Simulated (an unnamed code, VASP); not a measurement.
Cd3HgTe4 in VASP and in the unnamed code

```
Cd Hg Te
1.0
     4.37776    0.00000    0.00000
     0.00000    4.37776    0.00000
     0.00000    0.00000   12.38217
Cd Hg Te
3 1 4
Cartesian
  0.0000 0.0000 9.2866
  0.0000 0.0000 3.0955
  2.1889 2.1889 6.1911
  2.1889 2.1889 0.0000
  2.1889 0.0000 10.8344
  0.0000 2.1889 1.5478
  2.1889 0.0000 4.6433
  0.0000 2.1889 7.7389
```

Alike in both runs: task relaxation of cell and atoms; functional PBE; k mesh 4 × 4 × 2; occupations gaussian, width 0.1 eV; no spin polarisation.

|  | VASP | unnamed code |
| --- | --- | --- |
| version | VASP 6.6.1 | unnamed code |
| potentials or method | VASP PAW PBE potentials, release 64 (Cd, Hg, Te), cutoff 600 eV | scalar-relativistic, plane waves, PAW |
| valence electrons in the cell | 72 | 144 |

The unnamed code gave:

- gap on the k mesh at the Fermi level, each at its own relaxed structure (eV): 0.17
- relaxed volume (Å³/atom): 36.35
- relaxed cell length with the largest relative difference (Å): 13.143

**Question.** Estimate VASP's values.

**Answer.** gap on the k mesh at the Fermi level, each at its own relaxed structure (eV): 0.17; relaxed volume (Å³/atom): 36.45; relaxed cell length with the largest relative difference (Å): 13.243.

VASP's potentials hold 72 valence electrons a cell and the unnamed code's 144, so a difference there can come from the potentials and not from the codes.

Neither program's run includes spin-orbit coupling. Noted on VASP's run: the volume moved by over 15 %.

How long it took:

- unnamed code: 92 s of wall time on 1 thread of an Arm Neoverse V2, started by `dft run input.yaml --threads 1 --pin off --max-ram 2560MiB --backend cpu --events-out ev --progress --plain --runs-dir out`.

Each time is that of a single run on a shared host, so it is rough. The unnamed code's time covers its whole relaxation, of 5 steps. The unnamed code was a development build.
